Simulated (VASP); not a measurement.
A run of VASP 6.6.1 is set up as follows.

INCAR

```
  PREC = Accurate
  ENCUT = 500
  EDIFF = 1E-6
  ISMEAR = 0
  SIGMA = 0.2
  LREAL = False
  LASPH = True
  NELM = 120
  ALGO = Normal
  ISIF = 2
  LWAVE = False
  LCHARG = False
  GGA = PE
  NBANDS = 20
  GGA_COMPAT = False
```

Contents of KPOINTS:

```
regular mesh
0
Gamma
  7 7 6
```

Contents of POSCAR:

```
ScW
1.0
    2.9327852959      0.0000000000      0.0000000000
   -1.4663926480      2.5398665701      0.0000000000
    0.0000000000      0.0000000000      4.9698758176
Sc W
1 1
Direct
    0.6666666667      0.3333333333      0.0000000000
    0.0000000000      0.0000000000      0.5000000000
```

Potentials or basis: VASP PAW PBE potentials, release 64 (Sc_sv, W_sv).

The run is started by

```sh
$ cat potpaw_PBE.64/Sc_sv/POTCAR potpaw_PBE.64/W_sv/POTCAR > POTCAR
$ mpirun -np 1 vasp_std > vasp.out
```

Question: What does it give for the band gap on the k mesh?

Answer: Zero (an odd number of electrons rules out a gap without spin polarisation).

Question: Estimate the pressure.

Answer: 0.0 GPa.

Stress tensor (GPa, compression positive):
```
0.00 0.00 0.00
0.00 0.00 0.00
0.00 0.00 0.14
```

Caveat: spin-orbit coupling is left out, which moves the levels of the heavy elements.

Cost: the PBE single point behind this (2 atoms in its input) needed 20 s of wall time on one MPI rank of Intel Xeon 8259CL. The host was shared with other jobs.
